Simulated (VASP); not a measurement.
Set up this calculation in VASP 6.6.1, as the native input.

| Item | Value |
| --- | --- |
| Task | single point |
| Functional | r2SCAN |
| Potentials or basis | VASP PAW PBE potentials, release 64 (S, B, Sc_sv) |
| Cutoff | 550 eV |
| k mesh | 8 × 8 × 8 |
| Occupations | fermi-dirac, width 0.1 eV |
| Spin | no spin polarisation |
| Dipole correction | no |
| Further INCAR settings | ALGO = Normal; EDIFF = 1e-06; NBANDS = 29 |

Crystal: Sc3BS.

```
S B Sc
1.0
     4.55253    0.00000    0.00000
     0.00000    4.55253    0.00000
     0.00000    0.00000    4.55253
S B Sc
1 1 3
Direct
  0.00000 0.00000 0.00000
  0.50000 0.50000 0.50000
  0.00000 0.50000 0.50000
  0.50000 0.00000 0.50000
  0.50000 0.50000 0.00000
```

These files were run (other wordings do the same):

POSCAR

```
Sc3BS
1.0
    4.5525266580      0.0000000000      0.0000000000
    0.0000000000      4.5525266580      0.0000000000
    0.0000000000      0.0000000000      4.5525266580
S B Sc
1 1 3
Direct
    0.0000000000      0.0000000000      0.0000000000
    0.5000000000      0.5000000000      0.5000000000
    0.0000000000      0.5000000000      0.5000000000
    0.5000000000      0.0000000000      0.5000000000
    0.5000000000      0.5000000000      0.0000000000
```

INCAR.step1

```
ALGO = Normal ; EDIFF = 1E-5
ENCUT = 550 ; GGA = PE
GGA_COMPAT = False ; ISMEAR = -1
LASPH = True ; LCHARG = False
LREAL = False ; LWAVE = True
NBANDS = 29 ; NELM = 120
PREC = Accurate ; SIGMA = 0.1
```

INCAR.step2

```
ALGO = Normal ; EDIFF = 1E-6
ENCUT = 550 ; GGA_COMPAT = False
ISIF = 2 ; ISMEAR = -1
ISTART = 1 ; LASPH = True
LCHARG = False ; LMIXTAU = True
LREAL = False ; LWAVE = False
METAGGA = R2SCAN ; NBANDS = 29
NELM = 120 ; PREC = Accurate
SIGMA = 0.1
```

KPOINTS

```
k-points
0
Gamma
  8 8 8
```

Potentials or basis: VASP PAW PBE potentials, release 64 (S, B, Sc_sv).

Command:

```console
$ cat potpaw_PBE.64/S/POTCAR potpaw_PBE.64/B/POTCAR potpaw_PBE.64/Sc_sv/POTCAR > POTCAR
$ cp INCAR.step1 INCAR
$ mpirun -np 1 vasp_std > vasp.out
$ cp INCAR.step2 INCAR
$ mpirun -np 1 vasp_std > vasp.out
```

Results of the run:

```json
{
 "Pressure": "0.4 GPa",
 "Band gap on the k mesh": "zero (bands 21 and 22 overlap by 1.70 eV)"
}
```

Caveat: the PAW data sets were made with another functional, which shifts forces and pressure a little.

Wall time 4.5 min on 1 thread of Intel Xeon 8481C (shared host), peak memory 0.27 GiB.
